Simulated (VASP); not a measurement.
# Ni (Fm-3m) in VASP: a series of runs, part 2 of 2

VASP 6.6.1.

## (3) Single point, LDA

The input, INCAR:

```
  PREC = Accurate
  ENCUT = 600
  EDIFF = 1E-6
  ISMEAR = -1
  SIGMA = 0.1
  LREAL = False
  LASPH = True
  NELM = 120
  ALGO = Normal
  ISIF = 2
  LWAVE = False
  LCHARG = False
  NBANDS = 11
  GGA_COMPAT = False
```

The input, KPOINTS:

```
regular mesh
0
Gamma
  15 15 15
```

The input, POSCAR:

```
Ni
1.0
    0.0000000000      1.7725500000      1.7725500000
    1.7725500000      0.0000000000      1.7725500000
    1.7725500000      1.7725500000      0.0000000000
Ni
1
Direct
    0.0000000000      0.0000000000      0.0000000000
```

Potentials or basis: VASP PAW LDA potentials, release 64 (Ni).

Launch:

```console
> cat potpaw_LDA.64/Ni/POTCAR > POTCAR
> mpirun -np 1 vasp_std > vasp.out
```

OUTCAR:

```text
PREC = Accurate
   ENCUT = 600
   EDIFF = 1E-6
   ISMEAR = -1
   LREAL = False
   LASPH = True
   NELM = 120
   ISIF = 2

 ion  position               nearest neighbor table
   1  0.000  0.000  0.000-

  LATTYP: Found a face centered cubic cell.
 ALAT       =     3.5451000000

  Lattice vectors:

 A1 = (   0.0000000000,   1.7725500000,   1.7725500000)
 A2 = (   1.7725500000,   0.0000000000,   1.7725500000)
 A3 = (   1.7725500000,   1.7725500000,   0.0000000000)

Analysis of symmetry for initial positions (statically):
=====================================================================
 Subroutine PRICEL returns:
 Original cell was already a primitive cell.

 Routine SETGRP: Setting up the symmetry group for a
 face centered cubic supercell.

 Subroutine GETGRP returns: Found 48 space group operations
 (whereof 48 operations were pure point group operations)
 out of a pool of 48 trial point group operations.

The static configuration has the point symmetry O_h .

Analysis of symmetry for dynamics (positions and initial velocities):
=====================================================================
 Subroutine PRICEL returns:
 Original cell was already a primitive cell.

 Routine SETGRP: Setting up the symmetry group for a
 face centered cubic supercell.

 Subroutine GETGRP returns: Found 48 space group operations
 (whereof 48 operations were pure point group operations)
 out of a pool of 48 trial point group operations.

The dynamic configuration has the point symmetry O_h .

 Subroutine INISYM returns: Found 48 space group operations
 (whereof 48 operations are pure point group operations),
 and found     1 'primitive' translations

----------------------------------------------------------------------------------------

                                     Primitive cell

  volume of cell :      11.1385

  direct lattice vectors                    reciprocal lattice vectors
[... 105 lines left out ...]
     AMIX_MAG =   1.60;   BMIX_MAG =  1.00
  volume/ion in A,a.u.               =      11.14        75.17
  Fermi-wavevector in a.u.,A,eV,Ry     =   1.579306  2.984456 33.935761  2.494208
  Thomas-Fermi vector in A             =   2.679705
   LORBIT       =      0    0 simple, 1 ext, 2 COOP (PROOUT), +10 PAW based schemes
   GGA     = CA    functional components
   LHFCALC =     F    Hartree Fock is set to
   AEXX    =    0.0000 exact exchange contribution
   IVDW    =     0    specifies the selected vdW correction
   LEPSILON=     F    determine dielectric tensor
   LRPA    =     F    only Hartree local field effects (RPA)
 non-spin polarized calculation
  energy-cutoff  :      600.00
  volume of cell :       11.14
 maximum number of plane-waves:       380
   NGX =  9   NGY =  9   NGZ =  9

 number of electron      10.0000009 magnetization

 Free energy of the ion-electron system (eV)
  ---------------------------------------------------
  ext. energy  EPLUGINS =         0.00000000
  ---------------------------------------------------
  free energy    TOTEN  =        -6.50953423 eV

  energy without entropy =       -6.42157985  energy(sigma->0) =       -6.46555704

 E-fermi :   8.5665     XC(G=0): -13.4726

 val. band max:        8.5662214402   @ k =   0.4667   0.2000   0.0000
 cond. band min:       8.5695075264   @ k =  -0.4000   0.4000   0.1333
 fundamental gap:      0.0032860862
 Fermi energy:         8.5665181855

 k-point     1 :       0.0000    0.0000    0.0000
  band No.  band energies     occupation
      1      -0.1076      2.00000
      2       6.7323      2.00000
      3       6.7323      2.00000
      4       6.7323      2.00000
      5       7.8203      1.99885
      6       7.8203      1.99885
      7      32.2704      0.00000
      8      35.8698      0.00000
      9      35.8698      0.00000
     10      35.8698      0.00000
     11      38.8216      0.00000
[... 309 lines left out ...]
 k-point    24 :       0.2000    0.1333    0.0000
  band No.  band energies     occupation
      1       1.3716      2.00000
      2       6.2632      2.00000
      3       7.0750      2.00000
      4       7.1080      2.00000
      5       7.4808      1.99996
      6       7.9958      1.99338
      7      28.1799      0.00000
      8      30.6270      0.00000
      9      31.2334      0.00000
     10      33.4446      0.00000
     11      37.4715      0.00000

 [... further k-points ...]
[... 5 lines left out ...]
  --------------------------------------------------------------------------------------
  -------------------------------------------------------------------------------------
  Total       -1.4588776     -1.4588776     -1.4588776      0.0000000      0.0000000      0.0000000
  in kB     -209.8475809   -209.8475809   -209.8475809      0.0000000      0.0000000      0.0000000
  external PRESSURE =    -209.8475809 kB  Pullay stress =       0.0000000 kB

 VOLUME and BASIS-vectors are now :
 -----------------------------------------------------------------------------
  energy-cutoff  :      600.00
  volume of cell :       11.14
      direct lattice vectors                 reciprocal lattice vectors
     0.000000000  1.772550000  1.772550000    -0.282079490  0.282079490  0.282079490
     1.772550000  0.000000000  1.772550000     0.282079490 -0.282079490  0.282079490
     1.772550000  1.772550000  0.000000000     0.282079490  0.282079490 -0.282079490

 POSITION                                       TOTAL-FORCE (eV/Angst)
 -----------------------------------------------------------------------------------
      0.00000      0.00000      0.00000         0.000000      0.000000      0.000000
 -----------------------------------------------------------------------------------
    total drift:                                0.000000     -0.000000      0.000000

  FREE ENERGIE OF THE ION-ELECTRON SYSTEM (eV)
  ---------------------------------------------------
  free  energy   TOTEN  =        -6.5095342262 eV

  energy  without entropy=       -6.4215798503  energy(sigma->0) =       -6.46555704
```

It took 12 s on 1 thread of Intel Xeon Platinum 8488C (Sapphire Rapids), shared host; peak memory 0.13 GiB.

What came out:

```
Free energy            : -6.5095 eV
Pressure               : -21.0 GPa
Band gap on the k mesh : zero (band 5 reaches 8.68 eV, above the bottom of band 6 at 7.78 eV)
```

Caveat: the run has no spin polarisation.

## (4) Single point, LDA

The input, INCAR:

```
PREC = Accurate ; ENCUT = 600
EDIFF = 1E-6 ; ISMEAR = -1
SIGMA = 0.1 ; LREAL = False
LASPH = True ; NELM = 120
ALGO = Normal ; ISIF = 2
LWAVE = False ; LCHARG = True
GGA = CA ; LELF = True
LVHAR = True ; NBANDS = 11
GGA_COMPAT = False
```

KPOINTS is that of step 3.

POSCAR is that of step 3.

Potentials or basis: VASP PAW LDA potentials, release 64 (Ni).

Launch:

```console
> cat potpaw_LDA.64/Ni/POTCAR > POTCAR
> mpirun -np 1 vasp_std > vasp.out
```

OUTCAR:

```text
PREC = Accurate
   ENCUT = 600
   EDIFF = 1E-6
   ISMEAR = -1
   LREAL = False
   LASPH = True
   NELM = 120
   ISIF = 2
   GGA = CA

 ion  position               nearest neighbor table
   1  0.000  0.000  0.000-

  LATTYP: Found a face centered cubic cell.
 ALAT       =     3.5451000000

  Lattice vectors:

 A1 = (   0.0000000000,   1.7725500000,   1.7725500000)
 A2 = (   1.7725500000,   0.0000000000,   1.7725500000)
 A3 = (   1.7725500000,   1.7725500000,   0.0000000000)

Analysis of symmetry for initial positions (statically):
=====================================================================
 Subroutine PRICEL returns:
 Original cell was already a primitive cell.

 Routine SETGRP: Setting up the symmetry group for a
 face centered cubic supercell.

 Subroutine GETGRP returns: Found 48 space group operations
 (whereof 48 operations were pure point group operations)
 out of a pool of 48 trial point group operations.

The static configuration has the point symmetry O_h .

Analysis of symmetry for dynamics (positions and initial velocities):
[... 153 lines left out ...]

  energy without entropy =       -6.42157985  energy(sigma->0) =       -6.46555704

 E-fermi :   8.5665     XC(G=0): -13.4726

 val. band max:        8.5662214402   @ k =   0.4667   0.2000   0.0000
 cond. band min:       8.5695075264   @ k =  -0.4000   0.4000   0.1333
 fundamental gap:      0.0032860862
 Fermi energy:         8.5665181855

 k-point     1 :       0.0000    0.0000    0.0000
  band No.  band energies     occupation
      1      -0.1076      2.00000
      2       6.7323      2.00000
      3       6.7323      2.00000
      4       6.7323      2.00000
      5       7.8203      1.99885
      6       7.8203      1.99885
      7      32.2704      0.00000
      8      35.8698      0.00000
      9      35.8698      0.00000
     10      35.8698      0.00000
     11      38.8216      0.00000
[... 309 lines left out ...]
 k-point    24 :       0.2000    0.1333    0.0000
  band No.  band energies     occupation
      1       1.3716      2.00000
      2       6.2632      2.00000
      3       7.0750      2.00000
      4       7.1080      2.00000
      5       7.4808      1.99996
      6       7.9958      1.99338
      7      28.1799      0.00000
      8      30.6270      0.00000
      9      31.2334      0.00000
     10      33.4446      0.00000
     11      37.4715      0.00000

 [... further k-points ...]
[... 5 lines left out ...]
  --------------------------------------------------------------------------------------
  -------------------------------------------------------------------------------------
  Total       -1.4588776     -1.4588776     -1.4588776      0.0000000      0.0000000      0.0000000
  in kB     -209.8475809   -209.8475809   -209.8475809      0.0000000      0.0000000      0.0000000
  external PRESSURE =    -209.8475809 kB  Pullay stress =       0.0000000 kB

 VOLUME and BASIS-vectors are now :
 -----------------------------------------------------------------------------
  energy-cutoff  :      600.00
  volume of cell :       11.14
      direct lattice vectors                 reciprocal lattice vectors
     0.000000000  1.772550000  1.772550000    -0.282079490  0.282079490  0.282079490
     1.772550000  0.000000000  1.772550000     0.282079490 -0.282079490  0.282079490
     1.772550000  1.772550000  0.000000000     0.282079490  0.282079490 -0.282079490

 POSITION                                       TOTAL-FORCE (eV/Angst)
 -----------------------------------------------------------------------------------
      0.00000      0.00000      0.00000         0.000000      0.000000      0.000000
 -----------------------------------------------------------------------------------
    total drift:                                0.000000     -0.000000      0.000000

  FREE ENERGIE OF THE ION-ELECTRON SYSTEM (eV)
  ---------------------------------------------------
  free  energy   TOTEN  =        -6.5095342262 eV

  energy  without entropy=       -6.4215798503  energy(sigma->0) =       -6.46555704
```

stdout:

```text
POSCAR found type information on POSCAR Ni
 POSCAR found :  1 types and       1 ions
 scaLAPACK will be used
 LDA part: xc-table for (Slater(with rela. corr.)+CA(PZ))
 , standard interpolation
 POSCAR, INCAR and KPOINTS ok, starting setup
 FFT: planning ... GRIDC
 FFT: planning ... GRID_SOFT
 FFT: planning ... GRID
 WAVECAR not read
 entering main loop
```

It took 14 s on 1 thread of Intel Xeon Platinum 8488C (Sapphire Rapids), shared host; peak memory 0.13 GiB.

Results:

```yaml
Free_energy: -6.5095 eV
Pressure: -21.0 GPa
Band_gap_on_the_k_mesh: zero (band 5 reaches 8.68 eV, above the bottom of band 6 at 7.78 eV)
```

Caveat: the run has no spin polarisation.

## (5) Single point, LDA

The input, INCAR:

```
SYSTEM = Ni
ALGO     = Normal         ! electronic algorithm
EDIFF    = 1E-6           ! SCF threshold, eV
ENCUT    = 600            ! plane-wave cutoff, eV
GGA_COMPAT= .FALSE.      
ISIF     = 2              ! what is computed and relaxed
ISMEAR   = -1             ! smearing method
LASPH    = .TRUE.         ! aspherical terms in the spheres
LCHARG   = .FALSE.        ! write CHGCAR
LREAL    = .FALSE.        ! projectors in reciprocal space
LWAVE    = .FALSE.        ! write WAVECAR
NBANDS   = 11             ! bands
NELM     = 120            ! most SCF steps
PREC     = Accurate       ! precision mode
SIGMA    = 0.1            ! smearing width, eV
```

The input, KPOINTS:

```
k-points
0
G
  15 15 15
  0 0 0
```

POSCAR is that of step 4.

Launch:

```console
> cat potpaw_LDA.64/Ni/POTCAR > POTCAR
> mpirun -np 1 vasp_std > vasp.out
```

Run time: 14 s. Hardware: 1 thread of Intel Xeon Platinum 8488C (Sapphire Rapids), shared host; peak memory 0.13 GiB.

Results (log left out):

```
Free energy            : -6.5095 eV
Pressure               : -21.0 GPa
Band gap on the k mesh : zero (band 5 reaches 8.68 eV, above the bottom of band 6 at 7.78 eV)
```

Levels at points of the mesh, in eV from the Fermi level:
| k point | band 1 | band 2 | band 3 | band 4 | band 5 | band 6 | band 7 | band 8 | band 9 | band 10 |
| --- | --- | --- | --- | --- | --- | --- | --- | --- | --- | --- |
| (0.00, 0.00, 0.00) | -8.67 | -1.83 | -1.83 | -1.83 | -0.75 | -0.75 | 23.70 | 27.30 | 27.30 | 27.30 |

Caveat: the run has no spin polarisation.

## (6) Single point, LDA

The input, INCAR:

```
SYSTEM = Ni
PREC = Accurate
ENCUT = 600
EDIFF = 1E-6
ISMEAR = -1
SIGMA = 0.1
LREAL = .False.
LASPH = .True.
NELM = 120
ALGO = Normal
ISIF = 2
LWAVE = .False.
LCHARG = .False.
GGA = CA
NBANDS = 11
GGA_COMPAT = .False.
```

The input, KPOINTS:

```
Automatic mesh
0
Gamma
  15 15 15
  0 0 0
```

POSCAR is that of step 5.

Potentials or basis: VASP PAW LDA potentials, release 64 (Ni).

Launch:

```console
> cat potpaw_LDA.64/Ni/POTCAR > POTCAR
> mpirun -np 1 vasp_std > vasp.out
```

Run time: 13 s. Hardware: 1 thread of Intel Xeon Platinum 8488C (Sapphire Rapids), shared host; peak memory 0.13 GiB.

Results (log left out):

| Item | Value |
| --- | --- |
| Free energy | -6.5095 eV |
| Pressure | -21.0 GPa |
| Band gap on the k mesh | zero (band 5 reaches 8.68 eV, above the bottom of band 6 at 7.78 eV) |

Levels at points of the mesh, in eV from the Fermi level:
| k point | band 3 | band 4 | band 5 | band 6 | band 7 | band 8 |
| --- | --- | --- | --- | --- | --- | --- |
| (0.00, 0.00, 0.00) | -1.83 | -1.83 | -0.75 | -0.75 | 23.70 | 27.30 |

Caveat: the run has no spin polarisation.
